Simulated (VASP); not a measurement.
Crystal: Ti3Sn.

```
Ti Sn
1.0
     5.91218    0.00000    0.00000
    -2.95609    5.12010    0.00000
     0.00000    0.00000    4.75622
Ti Sn
6 2
Direct
  0.16425 0.32850 0.75000
  0.67150 0.83575 0.75000
  0.16425 0.83575 0.75000
  0.83575 0.67150 0.25000
  0.32850 0.16425 0.25000
  0.83575 0.16425 0.25000
  0.66667 0.33333 0.75000
  0.33333 0.66667 0.25000
```

| Item | Value |
| --- | --- |
| Program | VASP 6.6.1 |
| Task | relaxation of cell and atoms |
| Functional | LDA |
| Potentials or basis | VASP PAW LDA potentials, release 64 (Ti_sv, Sn_d) |
| Cutoff | 500 eV |
| k mesh | 6 × 6 × 4 |
| Occupations | gaussian, width 0.1 eV |
| Spin | no spin polarisation |

At the start: pressure -8.0 GPa; volume 18.00 Å³/atom.

How do energy, volume and symmetry change on relaxing?

Over 3 steps the energy falls by 31.3 meV/atom and the volume is 16.83 Å³/atom (-6.5 %); space group P6_3/mmc (No. 194, to 0.1 Å) before and after.

Step by step:
```csv
step,energy change (eV),largest force (eV/Å),pressure (GPa),volume (Å³)
1,0.0000,0.0309,-8.01,143.98
2,0.0027,0.0140,10.05,126.03
3,-0.2504,0.0029,-0.09,134.63
```

Final structure:
```cif
data_structure
_symmetry_space_group_name_H-M 'P 1'
_symmetry_Int_Tables_number 1
_cell_length_a 5.7838
_cell_length_b 5.7838
_cell_length_c 4.6471
_cell_angle_alpha 90.000
_cell_angle_beta 90.000
_cell_angle_gamma 120.000
_cell_volume 134.63
loop_
_atom_site_label
_atom_site_type_symbol
_atom_site_fract_x
_atom_site_fract_y
_atom_site_fract_z
_atom_site_occupancy
Ti1 Ti 0.16418 0.32836 0.75000 1
Ti2 Ti 0.67164 0.83582 0.75000 1
Ti3 Ti 0.16418 0.83582 0.75000 1
Ti4 Ti 0.83582 0.67164 0.25000 1
Ti5 Ti 0.32836 0.16418 0.25000 1
Ti6 Ti 0.83582 0.16418 0.25000 1
Sn1 Sn 0.66667 0.33333 0.75000 1
Sn2 Sn 0.33333 0.66667 0.25000 1
```

The LDA cell relaxation behind this (8 atoms in its input) took 17 min of wall time on one MPI rank of virtual AMD Turin. The command was `mpirun -np 1 vasp_std > vasp.out`. The host was shared, so the time is rough.
